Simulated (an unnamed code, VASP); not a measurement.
**Sc4Si in VASP and in the unnamed code**

The input INCAR:

```
ALGO     = Normal         # electronic algorithm
EDIFF    = 1E-6           # SCF threshold, eV
EDIFFG   = -0.04          # ionic threshold
ENCUT    = 600            # plane-wave cutoff, eV
GGA      = PE             # functional
IBRION   = 2              # ionic algorithm
ISIF     = 3              # what is computed and relaxed
ISMEAR   = 0              # smearing method
LASPH    = T              # aspherical terms in the spheres
LCHARG   = F              # write CHGCAR
LREAL    = F              # projectors in reciprocal space
LWAVE    = F              # write WAVECAR
NELM     = 100            # most SCF steps
NSW      = 90             # ionic steps
PREC     = Accurate       # precision mode
SIGMA    = 0.1            # smearing width, eV
```

Contents of KPOINTS:

```
k-points
0
Gamma
  4 4 4
```

File POSCAR:

```
Sc4Si
1.0
    4.7033241800      0.0000000000      0.0000000000
    0.0000000000      4.7033241800      0.0000000000
    0.0000000000      0.0000000000      4.7033241800
Sc Si
4 1
Direct
    0.0000000000      0.5000000000      0.5000000000
    0.5000000000      0.0000000000      0.5000000000
    0.5000000000      0.5000000000      0.0000000000
    0.5000000000      0.5000000000      0.5000000000
    0.0000000000      0.0000000000      0.0000000000
```

Input for the unnamed code:

```yaml
crystal:
  lattice:
    - [4.70332418, 0.0, 0.0]
    - [0.0, 4.70332418, 0.0]
    - [0.0, 0.0, 4.70332418]
  atoms:
    - { symbol: Sc, position: [0.0, 0.5, 0.5] }
    - { symbol: Sc, position: [0.5, 0.0, 0.5] }
    - { symbol: Sc, position: [0.5, 0.5, 0.0] }
    - { symbol: Sc, position: [0.5, 0.5, 0.5] }
    - { symbol: Si, position: [0.0, 0.0, 0.0] }
basis:
  ecutwfc: 420
kpoints:
  mp_grid: { grid: [4, 4, 4] }
hamiltonian:
  xc: pbe
scf:
  occupations: { method: gaussian, width: 0.1 }
  lower_state_search: "off"
output:
  forces: true
  stress: true
  eigenvalues: true
relax:
  adjacent_minimum: "off"
  f_tol: 0.04
  max_steps: 70
  cell: { stress_tol: 0.4 }
```

Alike in both runs: task relaxation of cell and atoms; functional PBE; k mesh 4 × 4 × 4; occupations gaussian, width 0.1 eV; no spin polarisation.

|  | VASP | unnamed code |
| --- | --- | --- |
| version | VASP 6.6.1 | unnamed code |
| potentials or method | VASP PAW PBE potentials, release 64 (Sc_sv, Si), cutoff 600 eV | scalar-relativistic, plane waves, PAW |
| valence electrons in the cell | 48 | 48 |

VASP gave:

- gap on the k mesh at the Fermi level, each at its own relaxed structure (eV): none
- relaxed volume (Å³/atom): 24.86
- relaxed cell length with the largest relative difference (Å): 4.991

Problem. What did the unnamed code give for the same quantities?

Solution. gap on the k mesh at the Fermi level, each at its own relaxed structure (eV): none; relaxed volume (Å³/atom): 24.83; relaxed cell length with the largest relative difference (Å): 4.989.

A gap of «none» marks a metal or a gap that the smearing closes.

Noted on VASP's run: the volume moved by over 15 %.

How long it took:

|  | VASP | unnamed code |
| --- | --- | --- |
| wall time | not given | 5.3 s |
| run on | 1 core | 1 thread |
| processor | Intel Xeon 6975P-C (Granite Rapids) | Intel Xeon 6975P-C (Granite Rapids) |
| launch command | `mpirun -np 1 vasp_std > vasp.out` | `dft run input.yaml --threads 1 --pin off --max-ram 2048MiB --backend cpu --events-out ev --progress --plain --runs-dir out` |

Each run was timed once on a host shared with other jobs, which can slow it. The unnamed code's time covers its whole relaxation, of 4 steps. The unnamed code was a development build.
